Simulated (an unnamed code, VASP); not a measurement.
## Y: VASP beside the unnamed code

Contents of INCAR:

```
  ALGO = Fast
  EDIFF = 1E-6
  EDIFFG = -0.01
  ENCUT = 600
  GGA = PE
  IBRION = 2
  ISIF = 3
  ISMEAR = 0
  IVDW = 12
  LASPH = T
  LCHARG = F
  LREAL = F
  LWAVE = F
  NELM = 60
  NSW = 80
  PREC = Accurate
  SIGMA = 0.1
```

The input KPOINTS:

```
k-points
0
Gamma
  12 12 4
```

Contents of POSCAR:

```
Y
1.0
    3.8363009362      0.0000000000      0.0000000000
   -1.9181504681      3.3223340673      0.0000000000
    0.0000000000      0.0000000000     12.5957743648
Y
4
Direct
    0.0000000000      0.0000000000      0.0000000000
    0.3333333333      0.6666666667      0.2500000000
    0.0000000000      0.0000000000      0.5000000000
    0.6666666667      0.3333333333      0.7500000000
```

Input for the unnamed code:

```yaml
crystal:
  lattice:
    - [3.8363009362, 0.0, 0.0]
    - [-1.9181504681, 3.3223340673, 0.0]
    - [0.0, 0.0, 12.5957743648]
  atoms:
    - { symbol: "Y", position: [0.0, 0.0, 0.0] }
    - { symbol: "Y", position: [0.3333333333, 0.6666666667, 0.25] }
    - { symbol: "Y", position: [0.0, 0.0, 0.5] }
    - { symbol: "Y", position: [0.6666666667, 0.3333333333, 0.75] }
basis:
  ecutwfc: 420
kpoints:
  mp_grid: { grid: [12, 12, 4] }
hamiltonian:
  xc: pbe
  dispersion: d3bj
scf:
  occupations: { method: gaussian, width: 0.1 }
output:
  forces: true
  stress: true
  eigenvalues: true
relax:
  adjacent_minimum: "off"
  f_tol: 0.01
  max_steps: 60
  cell: { stress_tol: 0.1 }
```

Alike in both runs: task relaxation of cell and atoms; functional PBE; dispersion D3(BJ); k mesh 12 × 12 × 4; occupations gaussian, width 0.1 eV; no spin polarisation.

```csv
,VASP,unnamed code
version,VASP 6.6.1,unnamed code
potentials or method,"VASP PAW PBE potentials, release 64 (Y_sv)","scalar-relativistic, plane waves, PAW"
plane-wave cutoff (eV),600,420
valence electrons in the cell,44,44
```

```csv
,VASP,unnamed code,unnamed code less VASP
"gap on the k mesh at the Fermi level, each at its own relaxed structure (eV)",none,none,-
relaxed volume (Å³/atom),30.96,31.08,+0.125
relaxed length of the cell vector where the two differ most in proportion (Å),3.540,3.545,+0.0053
```

A gap of «none» marks a metal or a gap that the smearing closes.

Noted on VASP's run: the volume moved by over 15 %.

Run times:

- unnamed code: 15 s of wall time on 1 thread of an AMD EPYC 9R45 (Zen 5), started by `dft run input.yaml --threads 1 --pin off --max-ram 2560MiB --backend cpu --events-out ev --progress --plain --runs-dir out`.

Each time is that of a single run on a host shared with other jobs, which can slow it. The unnamed code's time covers its whole relaxation, of 5 steps. The unnamed code was a development build. These times show the scale of the cost.
